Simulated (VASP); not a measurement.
# Li (a cell with a defect) in VASP: further runs

The runs below take Li (a cell with a defect) through single point, with PBE+D3(BJ).

Everything below comes from runs of VASP 6.6.1. Logs are shortened: lines on timing, memory, paths and dates and some standing lists are left out, and cuts for length are marked.

### 1 The cell of the first run

The cell holds a defect, 17 atoms: a = 6.980 Å, b = 6.980 Å, c = 6.980 Å, α = 90.00°, β = 90.00°, γ = 90.00°.

### 2 Single point, PBE+D3(BJ)

Contents of INCAR:

```
PREC = Accurate ; ENCUT = 520
EDIFF = 1E-7 ; ISMEAR = 0
SIGMA = 0.05 ; LREAL = Auto
LASPH = True ; NELM = 80
ALGO = Normal ; ISIF = 2
LWAVE = False ; LCHARG = False
GGA = PE ; IVDW = 12
NBANDS = 40
```

Contents of KPOINTS:

```
Automatic mesh
0
Gamma
  3 3 3
```

Contents of POSCAR:

```
Li
1.0
    6.9800000000      0.0000000000      0.0000000000
    0.0000000000      6.9800000000      0.0000000000
    0.0000000000      0.0000000000      6.9800000000
Li
17
Direct
    0.0021286928     -0.0193240658      0.0164676098
    0.4589008436     -0.0005921108      0.0297442641
   -0.0376420463      0.5617740162     -0.1103665486
   -0.0222327972     -0.0069021109      0.4877221930
    0.3166682771      0.2054806934      0.3644929890
    0.4730543338      0.4987939254     -0.0075264241
    0.5505710677     -0.0493679183      0.4717422583
    0.7289244344      0.2541873030      0.2281006401
   -0.0215575621      0.4873810223      0.5013609561
    0.2409124950      0.7264850909      0.2609184561
    0.2440597760      0.2294062038      0.7525034195
    0.5208656538      0.5082510404      0.5238642223
    0.7569447128      0.7087797068      0.2212524163
    0.7348623410      0.2293446524      0.7638290522
    0.2573864079      0.7744038684      0.7209379689
    0.7045378903      0.7942703542      0.7767319736
    0.1031134795      0.3487217288      0.1284201533
```

Potentials or basis: VASP PAW PBE potentials, release 64 (Li_sv).

The run is started by

```
> cat potpaw_PBE.64/Li_sv/POTCAR > POTCAR
> mpirun -np 1 vasp_std > vasp.out
```

OUTCAR:

```text
PREC = Accurate
   ENCUT = 520
   EDIFF = 1E-7
   ISMEAR = 0
   LREAL = Auto
   LASPH = True
   NELM = 80
   ISIF = 2
   GGA = PE
   IVDW = 12
 IVDW          = 12

 ion  position               nearest neighbor table
   1  0.002  0.981  0.016-
   2  0.459  0.999  0.030-
   3  0.962  0.562  0.890-  17 2.44  16 2.55
   4  0.978  0.993  0.488-
   5  0.317  0.205  0.364-  17 2.44   7 2.53
   6  0.473  0.499  0.992-
   7  0.551  0.951  0.472-   5 2.53
   8  0.729  0.254  0.228-
   9  0.978  0.487  0.501-
  10  0.241  0.726  0.261-
  11  0.244  0.229  0.753-
  12  0.521  0.508  0.524-
  13  0.757  0.709  0.221-
  14  0.735  0.229  0.764-
  15  0.257  0.774  0.721-
  16  0.705  0.794  0.777-   3 2.55
  17  0.103  0.349  0.128-   5 2.44   3 2.44

  LATTYP: Found a simple cubic cell.
 ALAT       =     6.9800000000

  Lattice vectors:

 A1 = (   6.9800000000,   0.0000000000,   0.0000000000)
 A2 = (   0.0000000000,   6.9800000000,   0.0000000000)
 A3 = (   0.0000000000,   0.0000000000,   6.9800000000)

Analysis of symmetry for initial positions (statically):
=====================================================================
 Subroutine PRICEL returns:
 Original cell was already a primitive cell.

 Routine SETGRP: Setting up the symmetry group for a
 simple cubic supercell.

 Subroutine GETGRP returns: Found  1 space group operations
 (whereof  1 operations were pure point group operations)
 out of a pool of 48 trial point group operations.

The static configuration has the point symmetry C_1 .

Analysis of symmetry for dynamics (positions and initial velocities):
=====================================================================
 Subroutine PRICEL returns:
 Original cell was already a primitive cell.

 Routine SETGRP: Setting up the symmetry group for a
 simple cubic supercell.

 Subroutine GETGRP returns: Found  1 space group operations
 (whereof  1 operations were pure point group operations)
 out of a pool of 48 trial point group operations.

The dynamic configuration has the point symmetry C_1 .

 Subroutine INISYM returns: Found  1 space group operations
 (whereof  1 operations are pure point group operations),
 and found     1 'primitive' translations

----------------------------------------------------------------------------------------

                                     Primitive cell

  volume of cell :     340.0684

  direct lattice vectors                    reciprocal lattice vectors
     6.980000000  0.000000000  0.000000000     0.143266476  0.000000000  0.000000000
     0.000000000  6.980000000  0.000000000     0.000000000  0.143266476  0.000000000
     0.000000000  0.000000000  6.980000000     0.000000000  0.000000000  0.143266476

  length of vectors
     6.980000000  6.980000000  6.980000000     0.143266476  0.143266476  0.143266476

  position of ions in fractional coordinates (direct lattice)
     0.002128693  0.980675934  0.016467610
     0.458900844  0.999407889  0.029744264
     0.962357954  0.561774016  0.889633451
     0.977767203  0.993097889  0.487722193
     0.316668277  0.205480693  0.364492989
     0.473054334  0.498793925  0.992473576
[... 9 lines left out ...]
     0.704537890  0.794270354  0.776731974
     0.103113480  0.348721729  0.128420153

  ion indices of the primitive-cell ions
   primitive index   ion index
                 1           1
                 2           2
                 3           3
                 4           4
                 5           5
                 6           6
[... 9 lines left out ...]
                16          16
                17          17

----------------------------------------------------------------------------------------

 KPOINTS: Automatic mesh

Automatic generation of k-mesh.
 Grid dimensions read from file:
 generate k-points for:    3    3    3

 Generating k-lattice:

  Cartesian coordinates                     Fractional coordinates (reciprocal lattice)
     0.047755492  0.000000000  0.000000000     0.333333333  0.000000000  0.000000000
     0.000000000  0.047755492  0.000000000     0.000000000  0.333333333  0.000000000
     0.000000000  0.000000000  0.047755492     0.000000000  0.000000000  0.333333333

  Length of vectors
     0.047755492  0.047755492  0.047755492

  Shift w.r.t. Gamma in fractional coordinates (k-lattice)
     0.000000000  0.000000000  0.000000000

 Subroutine IBZKPT returns following result:
 ===========================================

 Found     14 irreducible k-points:

 Following reciprocal coordinates:
            Coordinates               Weight
  0.000000  0.000000  0.000000      1.000000
  0.333333  0.000000  0.000000      2.000000
  0.000000  0.333333  0.000000      2.000000
  0.000000  0.000000  0.333333      2.000000
  0.333333  0.333333  0.000000      2.000000
  0.000000  0.333333  0.333333      2.000000
  0.333333  0.000000  0.333333      2.000000
 -0.333333  0.333333  0.000000      2.000000
 -0.333333  0.000000  0.333333      2.000000
  0.000000 -0.333333  0.333333      2.000000
  0.333333  0.333333  0.333333      2.000000
 -0.333333  0.333333  0.333333      2.000000
 -0.333333 -0.333333  0.333333      2.000000
  0.333333 -0.333333  0.333333      2.000000
   k-points           NKPTS =     14   k-points in BZ     NKDIM =     14   number of bands    NBANDS=     40
   number of dos      NEDOS =    301   number of ions     NIONS =     17
   total plane-waves  NPLWV = 157464
   dimension x,y,z NGX =    54 NGY =   54 NGZ =   54
   dimension x,y,z NGXF=   108 NGYF=  108 NGZF=  108
   ions per type =              17
   NGX,Y,Z   is equivalent  to a cutoff of  12.86, 12.86, 12.86 a.u.
   NGXF,Y,Z  is equivalent  to a cutoff of  25.72, 25.72, 25.72 a.u.
 SYSTEM =  unknown system
   PREC   = accura    normal or accurate (medium, high low for compatibility)
   ISTART =      0    job   : 0-new  1-cont  2-samecut
   ICHARG =      2    charge: 1-file 2-atom 10-const
   ISPIN  =      1    spin polarized calculation?
   LNONCOLLINEAR =      F non collinear calculations
   LSORBIT =      F    spin-orbit coupling
   LASPH  =      T    aspherical Exc in radial PAW
   ENCUT  =  520.0 eV  38.22 Ry    6.18 a.u.  12.98 12.98 12.98*2*pi/ulx,y,z
   NELM   =     80;   NELMIN=  2; NELMDL= -5     # of ELM steps
   EDIFF  = 0.1E-06   stopping-criterion for ELM
   LREAL  =      T    real-space projection
   EDIFFG = 0.1E-05   stopping-criterion for IOM
   NSW    =      0    number of steps for IOM
   IBRION =     -1    ionic relax: 0-MD 1-quasi-New 2-CG
   NFREE  =      0    steps in history (QN), initial steepest desc. (CG)
   ISIF   =      2    stress and relaxation
   ISYM   =      2    0-nonsym 1-usesym 2-fastsym
   POTIM  = 0.5000    time-step for ionic-motion
   TEBEG  =    0.0;   TEEND  =   0.0 temperature during run
   PSTRESS=    0.0 pullay stress
   NELECT =      51.0000    total number of electrons
   NUPDOWN=      -1.0000    fix difference up-down
   EMIN   =  10.00;   EMAX   =-10.00  energy-range for DOS
   EFERMI =   0.00;   METHOD = LEGACY
   ISMEAR =     0;   SIGMA  =   0.05  broadening in eV -4-tet -1-fermi 0-gaus
   EFERMI_NEDOS =   21; number of points for ismear=-14 and -15
   IALGO  =     38    algorithm
   IMIX   =      4    mixing-type and parameters
     AMIX     =   0.40;   BMIX     =  1.00
     AMIX_MAG =   1.60;   BMIX_MAG =  1.00
  volume/ion in A,a.u.               =      20.00       134.99
  Fermi-wavevector in a.u.,A,eV,Ry     =   0.869780  1.643646 10.293044  0.756517
  Thomas-Fermi vector in A             =   1.988651
   LORBIT       =      0    0 simple, 1 ext, 2 COOP (PROOUT), +10 PAW based schemes
   GGA     = PE    functional components
   LHFCALC =     F    Hartree Fock is set to
   AEXX    =    0.0000 exact exchange contribution
   IVDW    =    12    specifies the selected vdW correction
   LEPSILON=     F    determine dielectric tensor
   LRPA    =     F    only Hartree local field effects (RPA)
 non-spin polarized calculation
 Gauss-broadening in eV      SIGMA  =   0.05
  energy-cutoff  :      520.00
  volume of cell :      340.07
 maximum number of plane-waves:      9180
 NGX is ok and might be reduce to    54

 number of electron      51.0000000 magnetization

 Free energy of the ion-electron system (eV)
  ---------------------------------------------------
  ext. energy  EPLUGINS =         0.00000000
  ---------------------------------------------------
  free energy    TOTEN  =       -31.76572308 eV

  energy without entropy =      -31.76115116  energy(sigma->0) =      -31.76343712

 E-fermi :   0.6235     XC(G=0):  -7.0718

 val. band max:        0.5810754158   @ k =   0.3333   0.3333   0.0000
 cond. band min:       0.6584923417   @ k =   0.0000   0.0000   0.0000
 fundamental gap:      0.0774169259
 Fermi energy:         0.6234800154

 k-point     1 :       0.0000    0.0000    0.0000
  band No.  band energies     occupation
      1     -45.9971      2.00000
      2     -45.9685      2.00000
      3     -45.9515      2.00000
      4     -45.9290      2.00000
      5     -45.9216      2.00000
      6     -45.9064      2.00000
[... 29 lines left out ...]
     36       3.6139      0.00000
     37       3.7397      0.00000

 k-point     2 :       0.3333    0.0000    0.0000
  band No.  band energies     occupation
      1     -45.9969      2.00000
      2     -45.9688      2.00000
      3     -45.9513      2.00000
      4     -45.9290      2.00000
      5     -45.9217      2.00000
      6     -45.9061      2.00000
[... 29 lines left out ...]
     36       3.7116      0.00000
     37       3.7623      0.00000
[... 438 lines left out ...]
     36       3.5232      0.00000
     37       3.9686      0.00000

 k-point    14 :       0.3333   -0.3333    0.3333
  band No.  band energies     occupation
      1     -45.9966      2.00000
      2     -45.9689      2.00000
      3     -45.9518      2.00000
      4     -45.9290      2.00000
      5     -45.9217      2.00000
      6     -45.9057      2.00000
[... 29 lines left out ...]
     36       3.7788      0.00000
     37       3.9598      0.00000
 [bands above 37 left out]

------------------------ aborting loop because EDIFF is reached ----------------------------------------

 Edisp (eV)   -2.91898

 E8    (eV) :    -1.2178

  FORCE on cell =-STRESS in cart. coord.  units (eV):
  Direction    XX          YY          ZZ          XY          YZ          ZX
  --------------------------------------------------------------------------------------
  -------------------------------------------------------------------------------------
  Total      -2.91305    -2.93988    -1.73024    -0.45809    -0.34351     0.35405
  in kB     -13.72435   -13.85076    -8.15176    -2.15820    -1.61840     1.66807
  external pressure =      -11.91 kB  Pullay stress =        0.00 kB

 VOLUME and BASIS-vectors are now :
 -----------------------------------------------------------------------------
  energy-cutoff  :      520.00
  volume of cell :      340.07
      direct lattice vectors                 reciprocal lattice vectors
     6.980000000  0.000000000  0.000000000     0.143266476  0.000000000  0.000000000
     0.000000000  6.980000000  0.000000000     0.000000000  0.143266476  0.000000000
     0.000000000  0.000000000  6.980000000     0.000000000  0.000000000  0.143266476

 POSITION                                       TOTAL-FORCE (eV/Angst)
 -----------------------------------------------------------------------------------
      0.01486      6.84512      0.11494        -0.001708      0.005350      0.010120
      3.20313      6.97587      0.20761         0.003868      0.000440      0.005545
      6.71726      3.92118      6.20964         0.005870      0.006274     -0.005387
      6.82482      6.93182      3.40430         0.000665      0.000455     -0.004047
      2.21034      1.43426      2.54416        -0.001338      0.003420     -0.003409
      3.30192      3.48158      6.92747        -0.000340     -0.002194     -0.000130
[... 9 lines left out ...]
      4.91767      5.54401      5.42159        -0.004445      0.000615     -0.000859
      0.71973      2.43408      0.89637         0.006889      0.000118      0.004163
 -----------------------------------------------------------------------------------
    total drift:                                0.002035      0.008051     -0.011683

  FREE ENERGIE OF THE ION-ELECTRON SYSTEM (eV)
  ---------------------------------------------------
  free  energy   TOTEN  =       -34.6846996958 eV

  energy  without entropy=      -34.6801277782  energy(sigma->0) =      -34.68241374
```

It took 13 min on 1 thread of AMD EPYC, shared host; peak memory 0.37 GiB.

What came out:

| Property | Result |
| --- | --- |
| Free energy | -34.6847 eV |
| Largest force | 0.012 eV/Å |
| Band gap on the k mesh | zero (an odd number of electrons rules out a gap without spin polarisation) |
| Dispersion energy per atom | -0.172 eV |

Forces on the atoms (eV/Å):
```
Li  -0.002  0.005  0.010
Li   0.004  0.000  0.006
Li   0.006  0.006 -0.005
Li   0.001  0.000 -0.004
Li  -0.001  0.003 -0.003
Li   0.000 -0.002  0.000
Li   0.007 -0.009  0.002
Li  -0.006  0.002 -0.008
Li  -0.002  0.006  0.000
Li  -0.002 -0.007 -0.001
Li  -0.007  0.002 -0.002
Li   0.001  0.001  0.003
Li  -0.002 -0.006  0.000
Li   0.003 -0.007  0.000
Li  -0.002  0.003  0.001
Li  -0.004  0.001 -0.001
Li   0.007  0.000  0.004
```

Levels at points of the mesh, in eV from the Fermi level:
| k point | band 23 | band 24 | band 25 | band 26 | band 27 | band 28 |
| --- | --- | --- | --- | --- | --- | --- |
| (0.00, 0.00, 0.00) | -1.19 | -1.16 | 0.04 | 0.08 | 0.31 | 0.37 |

Caveat: the cutoff is under 1.25 times the usual one of these potentials, so pressure, stress and relaxed cells hold a basis-set (Pulay) error.

[end of part 1 of 2]

The gap in the log of VASP goes by the Fermi energy; the results here count the filled bands.